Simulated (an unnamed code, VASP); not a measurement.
# Two plane-wave programs on Hf3S5

```
CELL_PARAMETERS angstrom
8.28943 0.00000 0.00000
-4.14472 7.17886 0.00000
0.00000 0.00000 6.40798
ATOMIC_POSITIONS crystal
Hf 0.50000 0.00000 0.50000
Hf 0.00000 0.50000 0.50000
Hf 0.50000 0.50000 0.50000
S 0.33333 0.66667 0.50000
S 0.66667 0.33333 0.50000
S 0.00000 0.00000 0.66851
S 0.00000 0.00000 0.33149
S 0.00000 0.00000 0.00000
```

Alike in both runs: functional PBE; k mesh 3 × 3 × 3; occupations gaussian, width 0.2 eV; no spin polarisation.

The unnamed code relaxed the structure, and its values are those at the end. VASP's run is a single point on that final structure, the one shown.

|  | VASP | unnamed code |
| --- | --- | --- |
| version | VASP 6.6.1 | unnamed code |
| potentials or method | VASP PAW PBE potentials, release 64 (Hf_pv, S) | scalar-relativistic, plane waves, PAW |
| plane-wave cutoff (eV) | 520 | 420 |
| valence electrons in the cell | 60 | 108 |

```csv
,VASP,unnamed code,unnamed code less VASP
gap on the k mesh at the Fermi level (eV),none,none,-
pressure (GPa),-0.2,-0.1,+0.11
rms of the force components (eV/Å),0.011,0.008,-0.0036
```

A gap of «none» marks a metal or a gap that the smearing closes. The functional is the same, so the differences come from potentials, cutoffs and numerics. VASP's potentials hold 60 valence electrons a cell and the unnamed code's 108, so a difference there can come from the potentials and not from the codes.

Neither program's run includes spin-orbit coupling.

Cost of the runs:

|  | unnamed code | VASP |
| --- | --- | --- |
| wall time | 112 s | not given |
| run on | 1 thread | 1 core |
| processor | Arm Neoverse V2 | Intel Xeon 6975P-C (Granite Rapids) |
| launch command | `dft run input.yaml --threads 1 --pin off --max-ram 2560MiB --backend cpu --events-out ev --progress --plain --runs-dir out` | `mpirun -np 1 vasp_std > vasp.out` |

Each time is that of a single run on a host shared with other jobs, which can slow it. The unnamed code's time covers its whole relaxation, of 13 steps. The unnamed code was a development build.
